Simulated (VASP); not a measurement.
CsAuF3, 5 atoms in the cell. The structure is cubic, space group Pm-3m (No. 221). The conventional cell has a = 4.359 Å, b = 4.359 Å, c = 4.359 Å, α = 90.00°, β = 90.00°, γ = 90.00°. Within 4.1 Å of Cs (site symmetry m-3m) lie 12 F at 3.08 Å and 8 Au at 3.77 Å. Au (site symmetry m-3m) has 6 F at 2.18 Å within 2.9 Å. F (site symmetry 4/mmm) has 2 Au at 2.18 Å within 2.9 Å. 

* Program: VASP 6.6.1
* Task: single point
* Functional: LDA
* Potentials or basis: VASP PAW LDA potentials, release 64 (Cs_sv, Au, F)
* Cutoff: 600 eV
* k mesh: 4 × 4 × 4
* Occupations: fermi-dirac, width 0.05 eV
* Spin: no spin polarisation
* Dipole correction: no
* Further INCAR settings: ALGO = Normal; EDIFF = 1e-06; NBANDS = 28

Potentials or basis: VASP PAW LDA potentials, release 64 (Cs_sv, Au, F).

The run is started by

```console
$ cat potpaw_LDA.64/Cs_sv/POTCAR potpaw_LDA.64/Au/POTCAR potpaw_LDA.64/F/POTCAR > POTCAR
$ mpirun -np 1 vasp_std > vasp.out
```

Hardware: 1 thread of Intel Xeon 8481C, on a shared host.

**Question.** How long does it take, and how much memory?

**Answer.** It took 15 s on 1 thread of Intel Xeon 8481C, on a shared host, peak memory 0.19 GiB. Counts: scf iterations 13, k points 10.
